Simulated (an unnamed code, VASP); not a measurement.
# Ca in VASP and in the unnamed code

```
CELL_PARAMETERS angstrom
0.00000 2.72742 2.72742
2.72742 0.00000 2.72742
2.72742 2.72742 0.00000
ATOMIC_POSITIONS crystal
Ca 0.00000 0.00000 0.00000
```

Alike in both runs: functional PBEsol; k mesh 14 × 14 × 14; occupations gaussian, width 0.1 eV; no spin polarisation.

The unnamed code relaxed the structure, and its values are those at the end. VASP's run is a single point on that final structure, the one shown.

|  | VASP | unnamed code |
| --- | --- | --- |
| version | VASP 6.6.1 | unnamed code |
| potentials or method | VASP PAW PBE potentials, release 64 (Ca_sv) | scalar-relativistic, plane waves, PAW |
| plane-wave cutoff (eV) | 500 | 420 |
| valence electrons in the cell | 10 | 10 |

```csv
,VASP,unnamed code,unnamed code less VASP
gap on the k mesh at the Fermi level (eV),none,none,-
pressure (GPa),0.0,0.0,+0.01
```

VASP's potentials were made for PBE, not for PBEsol, and the unnamed code warns of the same on its side. A gap of «none» marks a metal or a gap that the smearing closes. With one functional, cell and mesh, what is left measures potentials, basis and numerics.

How long it took:

- unnamed code: 2.4 s of wall time on 4 threads of an AMD EPYC 7R13 (Zen 3), started by `dft run input.yaml --threads 4 --pin off --max-ram 10240MiB --backend cpu --events-out ev --progress --plain --runs-dir out`.

Each time is that of a single run on a host shared with other jobs, which can slow it. The unnamed code's time covers its whole relaxation, of 5 steps. The unnamed code was a development build. These times show the scale of the cost.
